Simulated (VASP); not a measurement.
# In3B2H3 (P-6m2) in VASP: a series of runs

Runs on In3B2H3. Level: PBE. Tasks: single point, relaxation of cell and atoms.

All numbers are computed with VASP 6.6.1; they aren't measurements. Logs are shortened: lines on timing, memory, paths and dates and some standing lists are left out, and cuts for length are marked.

## Step 1: The cell of the first run

The structure is hexagonal, space group P-6m2 (No. 187). Conventional cell: a = 3.894 Å, b = 3.894 Å, c = 8.834 Å, α = 90.00°, β = 90.00°, γ = 120.00°. In (site symmetry 3m) has 9 H at 2.40 to 3.15 Å and 3 B at 2.86 Å within 3.2 Å. In (site symmetry -6m2) has 3 B at 2.25 Å within 3.0 Å. B (site symmetry -6m2) has 3 In at 2.25 Å within 3.0 Å. Within 2.7 Å of B (site symmetry -6m2) lie 6 H at 2.01 Å. H (site symmetry mm2) has 2 H at 1.07 Å within 1.4 Å.

The cell was generated, and may not be a known phase.

## Step 2: Single point, PBE

Input file INCAR:

```
PREC = Accurate
ENCUT = 500
EDIFF = 1E-6
ISMEAR = 0
SIGMA = 0.15
LREAL = False
LASPH = True
NELM = 120
ALGO = Normal
ISIF = 2
LWAVE = False
LCHARG = True
GGA = PE
LELF = True
LVHAR = True
NBANDS = 34
GGA_COMPAT = False
```

Input file KPOINTS:

```
regular mesh
0
Gamma
  4 4 2
```

Input file POSCAR:

```
In3B2H3
1.0
    3.8943851730      0.0000000000      0.0000000000
   -1.9471925865      3.3726364919      0.0000000000
    0.0000000000      0.0000000000      8.8341501561
In B H
3 2 3
Direct
    0.3333333333      0.6666666667      0.3000979762
    0.3333333333      0.6666666667      0.6999020238
    0.0000000000      0.0000000000      0.0000000000
    0.6666666667      0.3333333333      0.0000000000
    0.6666666667      0.3333333333      0.5000000000
    0.0916515929      0.9083484071      0.5000000000
    0.0916515929      0.1833031858      0.5000000000
    0.8166968142      0.9083484071      0.5000000000
```

Potentials or basis: VASP PAW PBE potentials, release 64 (In_d, B, H).

Command:

```sh
$ cat potpaw_PBE.64/In_d/POTCAR potpaw_PBE.64/B/POTCAR potpaw_PBE.64/H/POTCAR > POTCAR
$ mpirun -np 1 vasp_std > vasp.out
```

OUTCAR:

```text
PREC = Accurate
   ENCUT = 500
   EDIFF = 1E-6
   ISMEAR = 0
   LREAL = False
   LASPH = True
   NELM = 120
   ISIF = 2
   GGA = PE

 ion  position               nearest neighbor table
   1  0.333  0.667  0.300-   6 2.40   7 2.40   8 2.40   5 2.86   5 2.86   5 2.86   3 3.48   3 3.48
                             3 3.48   2 3.53
   2  0.333  0.667  0.700-   6 2.40   7 2.40   8 2.40   5 2.86   5 2.86   5 2.86   3 3.48   3 3.48
                             3 3.48   1 3.53
   3  0.000  0.000  0.000-   4 2.25   4 2.25   4 2.25   1 3.48   2 3.48   1 3.48   2 3.48   1 3.48
                             2 3.48
   4  0.667  0.333  0.000-   3 2.25   3 2.25   3 2.25
   5  0.667  0.333  0.500-   1 2.86   2 2.86   1 2.86   2 2.86   1 2.86   2 2.86
   6  0.092  0.908  0.500-   1 2.40   2 2.40
   7  0.092  0.183  0.500-   1 2.40   2 2.40
   8  0.817  0.908  0.500-   1 2.40   2 2.40

  LATTYP: Found a hexagonal cell.
 ALAT       =     3.8943851730
 C/A-ratio  =     2.2684325673

  Lattice vectors:

 A1 = (   3.8943851730,   0.0000000000,   0.0000000000)
 A2 = (  -1.9471925865,   3.3726364919,   0.0000000000)
 A3 = (   0.0000000000,   0.0000000000,   8.8341501561)

Analysis of symmetry for initial positions (statically):
=====================================================================
 Subroutine PRICEL returns:
 Original cell was already a primitive cell.

 Routine SETGRP: Setting up the symmetry group for a
 hexagonal supercell.

 Subroutine GETGRP returns: Found 12 space group operations
 (whereof 12 operations were pure point group operations)
 out of a pool of 24 trial point group operations.

The static configuration has the point symmetry D_3h.

Analysis of symmetry for dynamics (positions and initial velocities):
=====================================================================
 Subroutine PRICEL returns:
 Original cell was already a primitive cell.

 Routine SETGRP: Setting up the symmetry group for a
 hexagonal supercell.

 Subroutine GETGRP returns: Found 12 space group operations
 (whereof 12 operations were pure point group operations)
 out of a pool of 24 trial point group operations.

The dynamic configuration has the point symmetry D_3h.

 Subroutine INISYM returns: Found 12 space group operations
 (whereof 12 operations are pure point group operations),
 and found     1 'primitive' translations

----------------------------------------------------------------------------------------

                                     Primitive cell

  volume of cell :     116.0308

  direct lattice vectors                    reciprocal lattice vectors
     3.894385173  0.000000000  0.000000000     0.256779942  0.148251969  0.000000000
    -1.947192586  3.372636492  0.000000000     0.000000000  0.296503938  0.000000000
     0.000000000  0.000000000  8.834150156     0.000000000  0.000000000  0.113197080

  length of vectors
     3.894385173  3.894385173  8.834150156     0.296503938  0.296503938  0.113197080

  position of ions in fractional coordinates (direct lattice)
     0.333333333  0.666666667  0.300097976
     0.333333333  0.666666667  0.699902024
     0.000000000  0.000000000  0.000000000
     0.666666667  0.333333333  0.000000000
     0.666666667  0.333333333  0.500000000
     0.091651593  0.908348407  0.500000000
     0.091651593  0.183303186  0.500000000
     0.816696814  0.908348407  0.500000000

  ion indices of the primitive-cell ions
   primitive index   ion index
                 1           1
                 2           2
                 3           3
                 4           4
                 5           5
                 6           6
                 7           7
                 8           8

----------------------------------------------------------------------------------------

 KPOINTS: regular mesh

Automatic generation of k-mesh.
 Grid dimensions read from file:
 generate k-points for:    4    4    2

 Generating k-lattice:

  Cartesian coordinates                     Fractional coordinates (reciprocal lattice)
     0.064194986  0.037062992  0.000000000     0.250000000  0.000000000  0.000000000
     0.000000000  0.074125984  0.000000000     0.000000000  0.250000000  0.000000000
     0.000000000  0.000000000  0.056598540     0.000000000  0.000000000  0.500000000

  Length of vectors
     0.074125984  0.074125984  0.056598540

  Shift w.r.t. Gamma in fractional coordinates (k-lattice)
     0.000000000  0.000000000  0.000000000

 Subroutine IBZKPT returns following result:
 ===========================================

 Found      8 irreducible k-points:

 Following reciprocal coordinates:
            Coordinates               Weight
  0.000000  0.000000  0.000000      1.000000
  0.250000  0.000000  0.000000      6.000000
  0.500000  0.000000  0.000000      3.000000
  0.250000  0.250000  0.000000      6.000000
  0.000000  0.000000  0.500000      1.000000
  0.250000  0.000000  0.500000      6.000000
  0.500000  0.000000  0.500000      3.000000
  0.250000  0.250000  0.500000      6.000000
   k-points           NKPTS =      8   k-points in BZ     NKDIM =      8   number of bands    NBANDS=     34
   number of dos      NEDOS =    301   number of ions     NIONS =      8
   total plane-waves  NPLWV =  50176
   dimension x,y,z NGX =    28 NGY =   28 NGZ =   64
   dimension x,y,z NGXF=    56 NGYF=   56 NGZF=  128
   ions per type =               3   2   3
   NGX,Y,Z   is equivalent  to a cutoff of  11.95, 11.95, 12.04 a.u.
   NGXF,Y,Z  is equivalent  to a cutoff of  23.91, 23.91, 24.09 a.u.
 SYSTEM =  unknown system
   PREC   = accura    normal or accurate (medium, high low for compatibility)
   ISTART =      0    job   : 0-new  1-cont  2-samecut
   ICHARG =      2    charge: 1-file 2-atom 10-const
   ISPIN  =      1    spin polarized calculation?
   LNONCOLLINEAR =      F non collinear calculations
   LSORBIT =      F    spin-orbit coupling
   LASPH  =      T    aspherical Exc in radial PAW
   ENCUT  =  500.0 eV  36.75 Ry    6.06 a.u.   7.10  7.10 16.11*2*pi/ulx,y,z
   NELM   =    120;   NELMIN=  2; NELMDL= -5     # of ELM steps
   EDIFF  = 0.1E-05   stopping-criterion for ELM
   LREAL  =      F    real-space projection
   EDIFFG = 0.1E-04   stopping-criterion for IOM
   NSW    =      0    number of steps for IOM
   IBRION =     -1    ionic relax: 0-MD 1-quasi-New 2-CG
   NFREE  =      0    steps in history (QN), initial steepest desc. (CG)
   ISIF   =      2    stress and relaxation
   ISYM   =      2    0-nonsym 1-usesym 2-fastsym
   POTIM  = 0.5000    time-step for ionic-motion
   TEBEG  =    0.0;   TEEND  =   0.0 temperature during run
   PSTRESS=    0.0 pullay stress
   NELECT =      48.0000    total number of electrons
   NUPDOWN=      -1.0000    fix difference up-down
   EMIN   =  10.00;   EMAX   =-10.00  energy-range for DOS
   EFERMI =   0.00;   METHOD = LEGACY
   ISMEAR =     0;   SIGMA  =   0.15  broadening in eV -4-tet -1-fermi 0-gaus
   EFERMI_NEDOS =   21; number of points for ismear=-14 and -15
   IALGO  =     38    algorithm
   IMIX   =      4    mixing-type and parameters
     AMIX     =   0.40;   BMIX     =  1.00
     AMIX_MAG =   1.60;   BMIX_MAG =  1.00
  volume/ion in A,a.u.               =      14.50        97.88
  Fermi-wavevector in a.u.,A,eV,Ry     =   1.219825  2.305135 20.245100  1.487973
  Thomas-Fermi vector in A             =   2.355064
   LORBIT       =      0    0 simple, 1 ext, 2 COOP (PROOUT), +10 PAW based schemes
   GGA     = PE    functional components
   LHFCALC =     F    Hartree Fock is set to
   AEXX    =    0.0000 exact exchange contribution
   IVDW    =     0    specifies the selected vdW correction
   LEPSILON=     F    determine dielectric tensor
   LRPA    =     F    only Hartree local field effects (RPA)
 non-spin polarized calculation
 Gauss-broadening in eV      SIGMA  =   0.15
  energy-cutoff  :      500.00
  volume of cell :      116.03
 maximum number of plane-waves:      2964
   NGX = 15   NGY = 15   NGZ = 33

 number of electron      47.9999994 magnetization

 Free energy of the ion-electron system (eV)
  ---------------------------------------------------
  ext. energy  EPLUGINS =         0.00000000
  ---------------------------------------------------
  free energy    TOTEN  =       -23.18578419 eV

  energy without entropy =      -23.11888848  energy(sigma->0) =      -23.15233634

 E-fermi :   5.4762     XC(G=0):  -9.9563

 val. band max:        5.4541997346   @ k =   0.2500   0.0000   0.0000
 cond. band min:       5.5388455105   @ k =   0.2500   0.2500   0.0000
 fundamental gap:      0.0846457759
 Fermi energy:         5.4762443528

 k-point     1 :       0.0000    0.0000    0.0000
  band No.  band energies     occupation
      1      -8.9432      2.00000
      2      -8.8845      2.00000
      3      -8.8844      2.00000
      4      -8.8795      2.00000
      5      -8.8795      2.00000
      6      -8.8669      2.00000
[... 26 lines left out ...]
     33      11.5241      0.00000
     34      11.5241      0.00000

 k-point     2 :       0.2500    0.0000    0.0000
  band No.  band energies     occupation
      1      -8.9606      2.00000
      2      -8.9158      2.00000
      3      -8.8916      2.00000
      4      -8.8890      2.00000
      5      -8.8728      2.00000
      6      -8.8412      2.00000
[... 26 lines left out ...]
     33      10.8838      0.00000
     34      12.6091      0.00000

 k-point     3 :       0.5000    0.0000    0.0000
  band No.  band energies     occupation
      1      -9.0118      2.00000
      2      -8.9416      2.00000
      3      -8.8996      2.00000
      4      -8.8778      2.00000
      5      -8.8747      2.00000
      6      -8.8659      2.00000
[... 26 lines left out ...]
     33      11.9550      0.00000
     34      12.8919      0.00000
[... 112 lines left out ...]
 k-point     7 :       0.5000    0.0000    0.5000
  band No.  band energies     occupation
      1      -9.0112      2.00000
      2      -8.9263      2.00000
      3      -8.9159      2.00000
      4      -8.8965      2.00000
      5      -8.8753      2.00000
      6      -8.8683      2.00000
[... 26 lines left out ...]
     33      11.1734      0.00000
     34      11.9766      0.00000

 k-point     8 :       0.2500    0.2500    0.5000
  band No.  band energies     occupation
      1      -8.9886      2.00000
      2      -8.9297      2.00000
      3      -8.8915      2.00000
      4      -8.8770      2.00000
      5      -8.8744      2.00000
      6      -8.8556      2.00000
[... 26 lines left out ...]
     33      11.8968      0.00000
     34      12.1966      0.00000

------------------------ aborting loop because EDIFF is reached ----------------------------------------

  FORCE on cell =-STRESS in cart. coord.  units (eV):
  Direction    XX          YY          ZZ          XY          YZ          ZX
  --------------------------------------------------------------------------------------
  -------------------------------------------------------------------------------------
  Total       -0.5314492     -0.5314492     -0.3822158     -0.0000000     -0.0000000      0.0000000
  in kB       -7.3383624     -7.3383624     -5.2777163     -0.0000000     -0.0000000      0.0000000
  external PRESSURE =      -6.6514804 kB  Pullay stress =       0.0000000 kB

 VOLUME and BASIS-vectors are now :
 -----------------------------------------------------------------------------
  energy-cutoff  :      500.00
  volume of cell :      116.03
      direct lattice vectors                 reciprocal lattice vectors
     3.894385173  0.000000000  0.000000000     0.256779942  0.148251969  0.000000000
    -1.947192586  3.372636492  0.000000000     0.000000000  0.296503938  0.000000000
     0.000000000  0.000000000  8.834150156     0.000000000  0.000000000  0.113197080

 POSITION                                       TOTAL-FORCE (eV/Angst)
 -----------------------------------------------------------------------------------
     -0.00000      2.24842      2.65111        -0.000000      0.000000      0.067326
     -0.00000      2.24842      6.18304        -0.000000      0.000000     -0.067326
      0.00000      0.00000      0.00000        -0.000000      0.000000      0.000000
      1.94719      1.12421      0.00000        -0.000000      0.000000      0.000000
      1.94719      1.12421      4.41708        -0.000000      0.000000      0.000000
     -1.41180      3.06353      4.41708         0.038195     -0.022052     -0.000000
      0.00000      0.61822      4.41708        -0.000000      0.044104      0.000000
      1.41180      3.06353      4.41708        -0.038195     -0.022052     -0.000000
 -----------------------------------------------------------------------------------
    total drift:                               -0.000002      0.000001     -0.000000

  FREE ENERGIE OF THE ION-ELECTRON SYSTEM (eV)
  ---------------------------------------------------
  free  energy   TOTEN  =       -23.1857841939 eV

  energy  without entropy=      -23.1188884764  energy(sigma->0) =      -23.15233634
```

It took 80 s on 1 thread of Intel Xeon 8259CL, shared host; peak memory 0.22 GiB.

Results:

| Quantity | Value |
| --- | --- |
| Free energy | -23.1858 eV |
| Pressure | -0.7 GPa |
| Largest force | 0.067 eV/Å |
| Band gap on the k mesh | zero (bands 24 and 25 overlap by 2.01 eV) |

Forces in eV/Å, atoms in the order of the input:
```
In   0.000  0.000  0.067
In   0.000  0.000 -0.067
In   0.000  0.000  0.000
B    0.000  0.000  0.000
B    0.000  0.000  0.000
H    0.038 -0.022  0.000
H    0.000  0.044  0.000
H   -0.038 -0.022  0.000
```

Caveat: the k points lie up to 0.47 Å⁻¹ apart, too coarse for converged energies and pressures of a metal; spin-orbit coupling is left out, which moves the levels of the heavy elements.

## Step 3: Single point, PBE

This run uses another cell than the first one, of 22.15 Å³/atom.

Input file INCAR:

```
SYSTEM = In3B2H3
ALGO = Normal
EDIFF = 1E-6
ENCUT = 500
GGA = PE
GGA_COMPAT = .False.
ISIF = 2
ISMEAR = 0
LASPH = .True.
LCHARG = .False.
LREAL = .False.
LWAVE = .False.
NBANDS = 34
NELM = 120
PREC = Accurate
SIGMA = 0.15
```

Input file KPOINTS:

```
k-points
0
Gamma
  3 3 2
  0 0 0
```

Input file POSCAR:

```
In3B2H3
1.0
    6.1334150294      0.0000000037      0.0000000000
   -3.0667075179      5.3116932256      0.0000000000
    0.0000000000      0.0000000000      5.4397241091
In B H
3 2 3
Direct
    0.4967674195      0.5032325805      0.0000000000
    0.4967674195     -0.0064651610      0.0000000000
    1.0064651610      0.5032325805      0.0000000000
    0.6666666667      0.3333333333      0.3434685231
    0.6666666667      0.3333333333      0.6565314769
    0.5655430275      0.4344569725      0.5000000000
    0.5655430275      0.1310860551      0.5000000000
    0.8689139449      0.4344569725      0.5000000000
```

Potentials or basis: VASP PAW PBE potentials, release 64 (In_d, B, H).

Command:

```sh
$ cat potpaw_PBE.64/In_d/POTCAR potpaw_PBE.64/B/POTCAR potpaw_PBE.64/H/POTCAR > POTCAR
$ mpirun -np 1 vasp_std > vasp.out
```

OUTCAR:

```text
SYSTEM = In3B2H3
   EDIFF = 1E-6
   ENCUT = 500
   GGA = PE
   ISIF = 2
   ISMEAR = 0
   LASPH = .True.
   LREAL = .False.
   NELM = 120
   PREC = Accurate

 ion  position               nearest neighbor table
   1  0.497  0.503  0.000-   4 2.60   5 2.60   3 3.01   2 3.01   3 3.13   2 3.13
   2  0.497  0.994  0.000-   4 2.60   5 2.60   1 3.01   3 3.01   1 3.13   3 3.13
   3  0.006  0.503  0.000-   4 2.60   5 2.60   1 3.01   2 3.01   1 3.13   2 3.13
   4  0.667  0.333  0.343-   8 1.37   7 1.37   6 1.37   5 1.70   3 2.60   2 2.60   1 2.60
   5  0.667  0.333  0.657-   8 1.37   7 1.37   6 1.37   4 1.70   3 2.60   2 2.60   1 2.60
   6  0.566  0.434  0.500-   4 1.37   5 1.37
   7  0.566  0.131  0.500-   4 1.37   5 1.37
   8  0.869  0.434  0.500-   4 1.37   5 1.37

  LATTYP: Found a hexagonal cell.
 ALAT       =     6.1334150294
 C/A-ratio  =     0.8868997260

  Lattice vectors:

 A1 = (   6.1334150294,   0.0000000037,   0.0000000000)
 A2 = (  -3.0667075179,   5.3116932256,   0.0000000000)
[... 173 lines left out ...]
 cond. band min:       2.9051458935   @ k =   0.3333   0.0000   0.0000
 fundamental gap:      0.1167873190
 Fermi energy:         2.8233224134

 k-point     1 :       0.0000    0.0000    0.0000
  band No.  band energies     occupation
      1     -12.3827      2.00000
      2     -12.2492      2.00000
      3     -12.2492      2.00000
      4     -12.1985      2.00000
      5     -12.0888      2.00000
      6     -11.9985      2.00000
[... 211 lines left out ...]
     33       7.5470      0.00000
     34       8.0828      0.00000

------------------------ aborting loop because EDIFF is reached ----------------------------------------

  FORCE on cell =-STRESS in cart. coord.  units (eV):
  Direction    XX          YY          ZZ          XY          YZ          ZX
  --------------------------------------------------------------------------------------
  -------------------------------------------------------------------------------------
  Total        0.0054734      0.0054734     -0.5726890      0.0000000      0.0000000      0.0000000
  in kB        0.0494831      0.0494831     -5.1774654      0.0000000      0.0000000      0.0000000
  external PRESSURE =      -1.6928330 kB  Pullay stress =       0.0000000 kB

 VOLUME and BASIS-vectors are now :
 -----------------------------------------------------------------------------
  energy-cutoff  :      500.00
  volume of cell :      177.22
      direct lattice vectors                 reciprocal lattice vectors
     6.133415029  0.000000004  0.000000000     0.163041306  0.094131942  0.000000000
    -3.066707518  5.311693226  0.000000000    -0.000000000  0.188263884  0.000000000
     0.000000000  0.000000000  5.439724109     0.000000000  0.000000000  0.183832853

 POSITION                                       TOTAL-FORCE (eV/Angst)
 -----------------------------------------------------------------------------------
      1.50361      2.67302      0.00000         0.009928     -0.005732      0.000000
     -0.00000      5.27735      0.00000        -0.000000      0.011464     -0.000000
     -1.50361      2.67302      0.00000        -0.009928     -0.005732      0.000000
      3.06671      1.77056      1.86837         0.000000      0.000000      0.001084
      3.06671      1.77056      3.57135         0.000000      0.000000     -0.001084
      2.13636      2.30770      2.71986         0.012621     -0.007287     -0.000000
      3.06671      0.69629      2.71986        -0.000000      0.014573      0.000000
      3.99706      2.30770      2.71986        -0.012621     -0.007287     -0.000000
 -----------------------------------------------------------------------------------
    total drift:                               -0.000001      0.000001      0.000000

  FREE ENERGIE OF THE ION-ELECTRON SYSTEM (eV)
  ---------------------------------------------------
  free  energy   TOTEN  =       -26.6793954147 eV

  energy  without entropy=      -26.6247197917  energy(sigma->0) =      -26.65205760
```

Run time: 89 s. Hardware: 1 thread of Intel Xeon 8259CL, shared host; peak memory 0.29 GiB.

What came out:

* Free energy: -26.6794 eV
* Pressure: -0.2 GPa
* Largest force: 0.015 eV/Å
* Band gap on the k mesh: zero (bands 24 and 25 overlap by 0.76 eV)

Forces in eV/Å, atoms in the order of the input:
```
In   0.010 -0.006  0.000
In   0.000  0.011  0.000
In  -0.010 -0.006  0.000
B    0.000  0.000  0.001
B    0.000  0.000 -0.001
H    0.013 -0.007  0.000
H    0.000  0.015  0.000
H   -0.013 -0.007  0.000
```

Levels at points of the mesh, in eV from the Fermi level:
```
           k point  band 22  band 23  band 24  band 25  band 26  band 27
(0.00, 0.00, 0.00)    -1.90    -1.90    -0.56    -0.56     0.14     0.14
(0.00, 0.00, 0.50)    -3.27    -3.21    -0.68    -0.68     0.98     1.68
```

Caveat: the k points lie up to 0.58 Å⁻¹ apart, too coarse for converged energies and pressures of a metal; spin-orbit coupling is left out, which moves the levels of the heavy elements.

(Continued in part 2 of 2.)

The gap in the log of VASP goes by the Fermi energy; the results here count the filled bands.